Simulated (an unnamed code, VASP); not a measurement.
KSc3Si4 in VASP and in the unnamed code

```xyz
8
Lattice="-3.4073 3.4073 3.4073 3.4073 -3.4073 3.4073 3.4073 3.4073 -3.4073" Properties=species:S:1:pos:R:3 pbc="T T T"
K     0.0000    0.0000    0.0000
Sc    0.0000    0.0000    3.4073
Sc    0.0000    3.4073    0.0000
Sc    3.4073    0.0000    0.0000
Si    1.7037    1.7037    1.7037
Si    1.7037    1.7037   -1.7037
Si    1.7037   -1.7037    1.7037
Si   -1.7037    1.7037    1.7037
```

Alike in both runs: functional PBE; k mesh 8 × 8 × 8; occupations gaussian, width 0.1 eV; no spin polarisation.

The unnamed code relaxed the structure, and its values are those at the end. VASP's run is a single point on that final structure, the one shown.

|  | VASP | unnamed code |
| --- | --- | --- |
| version | VASP 6.6.1 | unnamed code |
| potentials or method | VASP PAW PBE potentials, release 64 (K_sv, Sc_sv, Si) | scalar-relativistic, plane waves, PAW |
| plane-wave cutoff (eV) | 520 | 420 |
| valence electrons in the cell | 58 | 58 |

```csv
,VASP,unnamed code,unnamed code less VASP
gap on the k mesh at the Fermi level (eV),none,none,-
pressure (GPa),0.2,0.0,-0.17
```

A gap of «none» marks a metal or a gap that the smearing closes.

Time and hardware:

- unnamed code: 52 s of wall time on 1 thread of an Arm Neoverse V1, started by `dft run input.yaml --threads 1 --pin off --max-ram 2048MiB --backend cpu --events-out ev --progress --plain --runs-dir out`.

Each time is that of a single run on a shared host, so it is rough. The unnamed code's time covers its whole relaxation, of 4 steps. The unnamed code was a development build.
